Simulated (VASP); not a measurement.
# In in VASP: single point with PBE

Aim: the single point of In with PBE.

Everything below comes from runs of VASP 6.6.1. Logs are shortened: lines on timing, memory, paths and dates and some standing lists are left out, and cuts for length are marked.

## 1. The cell of the first run

The cell holds a slab with vacuum, 4 atoms: a = 3.339 Å, b = 3.339 Å, c = 23.207 Å, α = 90.00°, β = 90.00°, γ = 120.00°.

## 2. Single point, PBE

Input file INCAR:

```
SYSTEM = In
PREC     = Accurate       ! precision mode
ENCUT    = 400            ! plane-wave cutoff, eV
EDIFF    = 1E-6           ! SCF threshold, eV
ISMEAR   = -1             ! smearing method
SIGMA    = 0.05           ! smearing width, eV
LREAL    = .False.        ! projectors in reciprocal space
LASPH    = .True.         ! aspherical terms in the spheres
NELM     = 120            ! most SCF steps
ALGO     = Normal         ! electronic algorithm
ISIF     = 2              ! what is computed and relaxed
LWAVE    = .False.        ! write WAVECAR
LCHARG   = .False.        ! write CHGCAR
GGA      = PE             ! functional
NBANDS   = 34             ! bands
GGA_COMPAT= .False.      
NELMDL   = -8
```

Input file KPOINTS:

```
regular mesh
0
Gamma
  9 9 1
  0 0 0
```

Input file POSCAR:

```
In
1.0
    3.3392736332      0.0000000000      0.0000000000
   -1.6696368166      2.8918957965      0.0000000000
    0.0000000000      0.0000000000     23.2074632500
In
4
Direct
    0.6666666667      0.3333333333      0.3169713319
    0.3333333333      0.6666666667      0.4394170257
    0.6666666667      0.3333333333      0.5605829743
    0.3333333333      0.6666666667      0.6830286681
```

Potentials or basis: VASP PAW PBE potentials, release 64 (In_d).

Command:

```
$ cat potpaw_PBE.64/In_d/POTCAR > POTCAR
$ mpirun -np 1 vasp_std > vasp.out
```

OUTCAR:

```text
SYSTEM = In
   PREC = Accurate
   ENCUT = 400
   EDIFF = 1E-6
   ISMEAR = -1
   LREAL = .False.
   LASPH = .True.
   NELM = 120
   ISIF = 2
   GGA = PE
   NELMDL = -8

 ion  position               nearest neighbor table
   1  0.667  0.333  0.317-   2 3.43   2 3.43   2 3.43
   2  0.333  0.667  0.439-   3 3.41   3 3.41   3 3.41   1 3.43   1 3.43   1 3.43
   3  0.667  0.333  0.561-   2 3.41   2 3.41   2 3.41   4 3.43   4 3.43   4 3.43
   4  0.333  0.667  0.683-   3 3.43   3 3.43   3 3.43

  LATTYP: Found a hexagonal cell.
 ALAT       =     3.3392736332
 C/A-ratio  =     6.9498537105

  Lattice vectors:

 A1 = (   3.3392736332,   0.0000000000,   0.0000000000)
 A2 = (  -1.6696368166,   2.8918957965,   0.0000000000)
 A3 = (   0.0000000000,   0.0000000000,  23.2074632500)

Analysis of symmetry for initial positions (statically):
=====================================================================
 Subroutine PRICEL returns:
 Original cell was already a primitive cell.

 Routine SETGRP: Setting up the symmetry group for a
 hexagonal supercell.

 Subroutine GETGRP returns: Found 12 space group operations
 (whereof 12 operations were pure point group operations)
 out of a pool of 24 trial point group operations.

The static configuration has the point symmetry D_3d.

Analysis of symmetry for dynamics (positions and initial velocities):
=====================================================================
 Subroutine PRICEL returns:
 Original cell was already a primitive cell.

 Routine SETGRP: Setting up the symmetry group for a
 hexagonal supercell.

 Subroutine GETGRP returns: Found 12 space group operations
 (whereof 12 operations were pure point group operations)
 out of a pool of 24 trial point group operations.

The dynamic configuration has the point symmetry D_3d.

 Subroutine INISYM returns: Found 12 space group operations
 (whereof 12 operations are pure point group operations),
 and found     1 'primitive' translations

----------------------------------------------------------------------------------------

                                     Primitive cell

  volume of cell :     224.1106

  direct lattice vectors                    reciprocal lattice vectors
     3.339273633  0.000000000  0.000000000     0.299466324  0.172896963  0.000000000
    -1.669636817  2.891895797  0.000000000     0.000000000  0.345793926  0.000000000
     0.000000000  0.000000000 23.207463250     0.000000000  0.000000000  0.043089587

  length of vectors
     3.339273633  3.339273633 23.207463250     0.345793926  0.345793926  0.043089587

  position of ions in fractional coordinates (direct lattice)
     0.666666667  0.333333333  0.316971332
     0.333333333  0.666666667  0.439417026
     0.666666667  0.333333333  0.560582974
     0.333333333  0.666666667  0.683028668

  ion indices of the primitive-cell ions
   primitive index   ion index
                 1           1
                 2           2
                 3           3
                 4           4

----------------------------------------------------------------------------------------

 KPOINTS: regular mesh

Automatic generation of k-mesh.
 Grid dimensions read from file:
 generate k-points for:    9    9    1

 Generating k-lattice:

  Cartesian coordinates                     Fractional coordinates (reciprocal lattice)
     0.033274036  0.019210774  0.000000000     0.111111111 -0.000000000  0.000000000
     0.000000000  0.038421547  0.000000000     0.000000000  0.111111111  0.000000000
     0.000000000  0.000000000  0.043089587     0.000000000  0.000000000  1.000000000

  Length of vectors
     0.038421547  0.038421547  0.043089587

  Shift w.r.t. Gamma in fractional coordinates (k-lattice)
     0.000000000  0.000000000  0.000000000

 Subroutine IBZKPT returns following result:
 ===========================================

 Found     12 irreducible k-points:

 Following reciprocal coordinates:
            Coordinates               Weight
  0.000000  0.000000  0.000000      1.000000
  0.111111  0.000000  0.000000      6.000000
  0.222222  0.000000  0.000000      6.000000
  0.333333  0.000000  0.000000      6.000000
  0.444444  0.000000  0.000000      6.000000
  0.111111  0.111111  0.000000      6.000000
  0.222222  0.111111  0.000000     12.000000
  0.333333  0.111111  0.000000     12.000000
  0.444444  0.111111  0.000000      6.000000
  0.222222  0.222222  0.000000      6.000000
  0.333333  0.222222  0.000000     12.000000
  0.333333  0.333333  0.000000      2.000000
   k-points           NKPTS =     12   k-points in BZ     NKDIM =     12   number of bands    NBANDS=     34
   number of dos      NEDOS =    301   number of ions     NIONS =      4
   total plane-waves  NPLWV =  92160
   dimension x,y,z NGX =    24 NGY =   24 NGZ =  160
   dimension x,y,z NGXF=    48 NGYF=   48 NGZF=  320
   ions per type =               4
   NGX,Y,Z   is equivalent  to a cutoff of  11.95, 11.95, 11.46 a.u.
   NGXF,Y,Z  is equivalent  to a cutoff of  23.90, 23.90, 22.92 a.u.
 SYSTEM =  In
   PREC   = accura    normal or accurate (medium, high low for compatibility)
   ISTART =      0    job   : 0-new  1-cont  2-samecut
   ICHARG =      2    charge: 1-file 2-atom 10-const
   ISPIN  =      1    spin polarized calculation?
   LNONCOLLINEAR =      F non collinear calculations
   LSORBIT =      F    spin-orbit coupling
   LASPH  =      T    aspherical Exc in radial PAW
   ENCUT  =  400.0 eV  29.40 Ry    5.42 a.u.   5.45  5.45 37.85*2*pi/ulx,y,z
   NELM   =    120;   NELMIN=  2; NELMDL= -8     # of ELM steps
   EDIFF  = 0.1E-05   stopping-criterion for ELM
   LREAL  =      F    real-space projection
   EDIFFG = 0.1E-04   stopping-criterion for IOM
   NSW    =      0    number of steps for IOM
   IBRION =     -1    ionic relax: 0-MD 1-quasi-New 2-CG
   NFREE  =      0    steps in history (QN), initial steepest desc. (CG)
   ISIF   =      2    stress and relaxation
   ISYM   =      2    0-nonsym 1-usesym 2-fastsym
   POTIM  = 0.5000    time-step for ionic-motion
   TEBEG  =    0.0;   TEEND  =   0.0 temperature during run
   PSTRESS=    0.0 pullay stress
   NELECT =      52.0000    total number of electrons
   NUPDOWN=      -1.0000    fix difference up-down
   EMIN   =  10.00;   EMAX   =-10.00  energy-range for DOS
   EFERMI =   0.00;   METHOD = LEGACY
   ISMEAR =    -1;   SIGMA  =   0.05  broadening in eV -4-tet -1-fermi 0-gaus
   EFERMI_NEDOS =   21; number of points for ismear=-14 and -15
   IALGO  =     38    algorithm
   IMIX   =      4    mixing-type and parameters
     AMIX     =   0.40;   BMIX     =  1.00
     AMIX_MAG =   1.60;   BMIX_MAG =  1.00
  volume/ion in A,a.u.               =      56.03       378.09
  Fermi-wavevector in a.u.,A,eV,Ry     =   1.005978  1.901023 13.768985  1.011992
  Thomas-Fermi vector in A             =   2.138692
   LORBIT       =      0    0 simple, 1 ext, 2 COOP (PROOUT), +10 PAW based schemes
   GGA     = PE    functional components
   LHFCALC =     F    Hartree Fock is set to
   AEXX    =    0.0000 exact exchange contribution
   IVDW    =     0    specifies the selected vdW correction
   LEPSILON=     F    determine dielectric tensor
   LRPA    =     F    only Hartree local field effects (RPA)
 non-spin polarized calculation
  energy-cutoff  :      400.00
  volume of cell :      224.11
 maximum number of plane-waves:      4155
 NGX is ok and might be reduce to    24

 number of electron      51.9999978 magnetization

 Free energy of the ion-electron system (eV)
  ---------------------------------------------------
  ext. energy  EPLUGINS =         0.00000000
  ---------------------------------------------------
  free energy    TOTEN  =        -9.88438496 eV

  energy without entropy =       -9.87461493  energy(sigma->0) =       -9.87949995

 E-fermi :   1.5947     XC(G=0):  -5.5626

 val. band max:        1.3911365627   @ k =   0.1111   0.0000   0.0000
 cond. band min:       1.6596588222   @ k =   0.2222   0.2222   0.0000
 fundamental gap:      0.2685222595
 Fermi energy:         1.5947015906

 k-point     1 :       0.0000    0.0000    0.0000
  band No.  band energies     occupation
      1     -13.1590      2.00000
      2     -13.1521      2.00000
      3     -13.1418      2.00000
      4     -13.1306      2.00000
      5     -13.0952      2.00000
      6     -13.0952      2.00000
[... 26 lines left out ...]
     33       9.9810      0.00000
     34      10.2107      0.00000

 k-point     2 :       0.1111    0.0000    0.0000
  band No.  band energies     occupation
      1     -13.1505      2.00000
      2     -13.1399      2.00000
      3     -13.1289      2.00000
      4     -13.1195      2.00000
      5     -13.0936      2.00000
      6     -13.0851      2.00000
[... 26 lines left out ...]
     33       8.5055      0.00000
     34       9.1353      0.00000

 k-point     3 :       0.2222    0.0000    0.0000
  band No.  band energies     occupation
      1     -13.1855      2.00000
      2     -13.1577      2.00000
      3     -13.1292      2.00000
      4     -13.1026      2.00000
      5     -13.0852      2.00000
      6     -13.0739      2.00000
[... 26 lines left out ...]
     33       7.5208      0.00000
     34       7.7193      0.00000
[... 260 lines left out ...]
 k-point    11 :       0.3333    0.2222    0.0000
  band No.  band energies     occupation
      1     -13.1608      2.00000
      2     -13.1426      2.00000
      3     -13.1323      2.00000
      4     -13.1030      2.00000
      5     -13.0894      2.00000
      6     -13.0584      2.00000
[... 26 lines left out ...]
     33       4.8784      0.00000
     34       5.3196      0.00000

 k-point    12 :       0.3333    0.3333    0.0000
  band No.  band energies     occupation
      1     -13.1604      2.00000
      2     -13.1157      2.00000
      3     -13.1157      2.00000
      4     -13.0771      2.00000
      5     -13.0588      2.00000
      6     -13.0588      2.00000
[... 26 lines left out ...]
     33       4.8755      0.00000
     34       4.8755      0.00000

------------------------ aborting loop because EDIFF is reached ----------------------------------------

  FORCE on cell =-STRESS in cart. coord.  units (eV):
  Direction    XX          YY          ZZ          XY          YZ          ZX
  --------------------------------------------------------------------------------------
  -------------------------------------------------------------------------------------
  Total       -0.6411861     -0.6411861     -0.0081326      0.0000000      0.0000000      0.0000000
  in kB       -4.5838709     -4.5838709     -0.0581404      0.0000000      0.0000000      0.0000000
  external PRESSURE =      -3.0752941 kB  Pullay stress =       0.0000000 kB

 VOLUME and BASIS-vectors are now :
 -----------------------------------------------------------------------------
  energy-cutoff  :      400.00
  volume of cell :      224.11
      direct lattice vectors                 reciprocal lattice vectors
     3.339273633  0.000000000  0.000000000     0.299466324  0.172896963  0.000000000
    -1.669636817  2.891895797  0.000000000     0.000000000  0.345793926  0.000000000
     0.000000000  0.000000000 23.207463250     0.000000000  0.000000000  0.043089587

 POSITION                                       TOTAL-FORCE (eV/Angst)
 -----------------------------------------------------------------------------------
      1.66964      0.96397      7.35610         0.000000      0.000000     -0.005996
     -0.00000      1.92793     10.19775        -0.000000      0.000000     -0.000817
      1.66964      0.96397     13.00971        -0.000000     -0.000000      0.000817
     -0.00000      1.92793     15.85136         0.000000      0.000000      0.005996
 -----------------------------------------------------------------------------------
    total drift:                                0.000000     -0.000000     -0.000000

  FREE ENERGIE OF THE ION-ELECTRON SYSTEM (eV)
  ---------------------------------------------------
  free  energy   TOTEN  =        -9.8843849630 eV

  energy  without entropy=       -9.8746149291  energy(sigma->0) =       -9.87949995
```

Wall time 2 min (1 thread of Intel Xeon 8481C, shared host); peak memory 0.3 GiB.

Results:

| Item | Value |
| --- | --- |
| Free energy | -9.8844 eV |
| Largest force | 0.006 eV/Å |
| Band gap on the k mesh | zero (bands 26 and 27 overlap by 1.97 eV) |

Forces in eV/Å, atoms in the order of the input:
```
In   0.000  0.000 -0.006
In   0.000  0.000 -0.001
In   0.000  0.000  0.001
In   0.000  0.000  0.006
```

Caveat: there is no dipole correction, which matters where the two faces differ; spin-orbit coupling is left out, which moves the levels of the heavy elements.

The gap in the log of VASP goes by the Fermi energy; the results here count the filled bands.